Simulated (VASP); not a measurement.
A run of VASP 6.6.1 is set up as follows.

Contents of INCAR:

```
ALGO     = Normal         # electronic algorithm
EDIFF    = 1E-7           # SCF threshold, eV
ENCUT    = 520            # plane-wave cutoff, eV
GGA      = PS             # functional
ISIF     = 2              # what is computed and relaxed
ISMEAR   = -1             # smearing method
LASPH    = T              # aspherical terms in the spheres
LCHARG   = F              # write CHGCAR
LREAL    = Auto         
LUSENCCL = F            
LWAVE    = F              # write WAVECAR
NBANDS   = 259            # bands
NELM     = 80             # most SCF steps
PREC     = Accurate       # precision mode
SIGMA    = 0.05           # smearing width, eV
```

Contents of KPOINTS:

```
k-points
0
Gamma
  1 1 1
```

The input POSCAR:

```
Ge29H36
1.0
   21.2000000000      0.0000000000      0.0000000000
    0.0000000000     21.2000000000      0.0000000000
    0.0000000000      0.0000000000     21.2000000000
Ge H
29 36
Direct
    0.4998896000      0.5001489000      0.4998483000
    0.3017147000      0.5711122000      0.5705822000
    0.5704734000      0.3019072000      0.5708362000
    0.5706733000      0.5706847000      0.3017107000
    0.5663152000      0.5665390000      0.5662755000
    0.3675241000      0.3678750000      0.4993464000
    0.3676318000      0.6325996000      0.5003447000
    0.6320969000      0.3676909000      0.5005837000
    0.6323221000      0.6324310000      0.4993805000
    0.4289387000      0.4291790000      0.3017127000
    0.4334259000      0.4338243000      0.5663040000
    0.4292033000      0.6984740000      0.5705612000
    0.6980568000      0.4294004000      0.5705825000
    0.3675492000      0.4995907000      0.3675514000
    0.3675783000      0.5009167000      0.6321760000
    0.6323655000      0.5006461000      0.3676595000
    0.6321764000      0.4995441000      0.6322205000
    0.4291651000      0.3019961000      0.4291939000
    0.4335000000      0.5665798000      0.4334246000
    0.4292339000      0.5710537000      0.6980506000
    0.6982202000      0.5710673000      0.4290172000
    0.4993669000      0.3678327000      0.3675677000
    0.5002753000      0.3678828000      0.6323088000
    0.5005968000      0.6324219000      0.3675617000
    0.4994155000      0.6325866000      0.6321209000
    0.3016316000      0.4293887000      0.4291030000
    0.5663549000      0.4336969000      0.4335168000
    0.5706834000      0.4292918000      0.6981255000
    0.5707716000      0.6983119000      0.4291647000
    0.2497198000      0.5351833000      0.5347259000
    0.2694775000      0.6174106000      0.6168090000
    0.5346369000      0.2498710000      0.5349622000
    0.6167219000      0.2697310000      0.6171561000
    0.5345900000      0.5345715000      0.2499970000
    0.6168288000      0.6168103000      0.2691325000
    0.3255257000      0.3257679000      0.5417647000
    0.3256457000      0.6746100000      0.4578182000
    0.6741091000      0.3255555000      0.4582085000
    0.6743602000      0.6744255000      0.5418719000
    0.3824937000      0.3826918000      0.2700368000
    0.4645201000      0.4647524000      0.2492959000
    0.3828921000      0.7306152000      0.6168479000
    0.4650395000      0.7505493000      0.5347394000
    0.7305925000      0.3832960000      0.6167891000
    0.7498178000      0.4653864000      0.5344378000
    0.3255075000      0.5419967000      0.3254778000
    0.3254707000      0.4585870000      0.6742601000
    0.6744025000      0.4581695000      0.3256466000
    0.6742216000      0.5419679000      0.6742752000
    0.3829425000      0.2696905000      0.3829378000
    0.4650436000      0.2500588000      0.4651769000
    0.3830302000      0.6173006000      0.7303965000
    0.4652153000      0.5351028000      0.7499450000
    0.7506166000      0.5355314000      0.4646646000
    0.7299364000      0.6175087000      0.3825564000
    0.5417681000      0.3257682000      0.3255079000
    0.4577445000      0.3259423000      0.6743600000
    0.4582486000      0.6745164000      0.3254835000
    0.5419421000      0.6746208000      0.6740838000
    0.2695399000      0.3830735000      0.3827856000
    0.2495191000      0.4651939000      0.4649073000
    0.5350201000      0.4650826000      0.7503403000
    0.6170241000      0.3828891000      0.7300628000
    0.5348215000      0.7503289000      0.4649630000
    0.6170504000      0.7305178000      0.3828931000
```

Potentials or basis: VASP PAW PBE potentials, release 64 (Ge_d, H).

Run with:

```console
$ cat potpaw_PBE.64/Ge_d/POTCAR potpaw_PBE.64/H/POTCAR > POTCAR
$ mpirun -np 1 vasp_gam > vasp.out
```

Question: Estimate the gap between the frontier levels.

Answer: 3.65 eV.

Question: Predict the largest force.

Answer: 0.039 eV/Å.

Forces on the atoms (eV/Å):
```
Ge   0.001  0.000  0.001
Ge  -0.028  0.008  0.008
Ge   0.010 -0.027  0.008
Ge   0.007  0.006 -0.028
Ge   0.004  0.002  0.003
Ge  -0.015 -0.016 -0.015
Ge  -0.015  0.014  0.013
Ge   0.016 -0.015  0.014
Ge   0.016  0.016 -0.014
Ge  -0.010 -0.011 -0.026
Ge  -0.004 -0.003  0.004
Ge  -0.010  0.027  0.010
Ge   0.029 -0.007  0.007
Ge  -0.016 -0.014 -0.016
Ge  -0.016  0.015  0.017
Ge   0.016  0.013 -0.016
Ge   0.016 -0.014  0.016
Ge  -0.008 -0.028 -0.009
Ge  -0.002  0.003 -0.003
Ge  -0.007  0.008  0.028
Ge   0.026  0.011 -0.011
Ge  -0.015 -0.016 -0.016
Ge   0.015 -0.015  0.015
Ge   0.015  0.016 -0.016
Ge  -0.014  0.016  0.015
Ge  -0.027 -0.009 -0.009
Ge   0.003 -0.004 -0.003
Ge   0.009 -0.010  0.027
Ge   0.009  0.027 -0.010
H    0.018  0.020  0.019
H    0.013 -0.024 -0.024
H    0.019  0.017  0.020
H   -0.023  0.013 -0.024
H    0.021  0.021  0.018
H   -0.024 -0.024  0.013
H    0.011  0.013 -0.012
H    0.012 -0.011  0.014
H   -0.012  0.012  0.012
H   -0.013 -0.011 -0.013
H    0.026  0.026  0.012
H   -0.019 -0.018  0.018
H    0.024 -0.013 -0.024
H   -0.020 -0.018  0.019
H   -0.014  0.024 -0.024
H   -0.019 -0.020  0.021
H    0.012 -0.012  0.012
H    0.012  0.011 -0.012
H   -0.012  0.013  0.012
H   -0.012 -0.012 -0.012
H    0.023  0.014  0.024
H   -0.020  0.017 -0.020
H    0.024 -0.024 -0.013
H   -0.021  0.020 -0.018
H   -0.018  0.017 -0.019
H   -0.013 -0.026  0.025
H   -0.013  0.012  0.013
H    0.014  0.012 -0.012
H    0.012 -0.012  0.011
H   -0.014 -0.012 -0.011
H    0.013  0.024  0.024
H    0.019 -0.019 -0.019
H    0.019 -0.019 -0.018
H   -0.025  0.025 -0.013
H    0.021 -0.018 -0.019
H   -0.024 -0.013  0.024
```

Caveat: the PAW data sets were made with another functional, which shifts forces and pressure a little.

Run time: the PBEsol single point behind this (65 atoms in its input) took 5.6 min (wall time) on one NVIDIA H100 GPU, with one MPI rank of AMD EPYC 7R13 (Zen 3). The host and GPU were shared, so the time is rough.
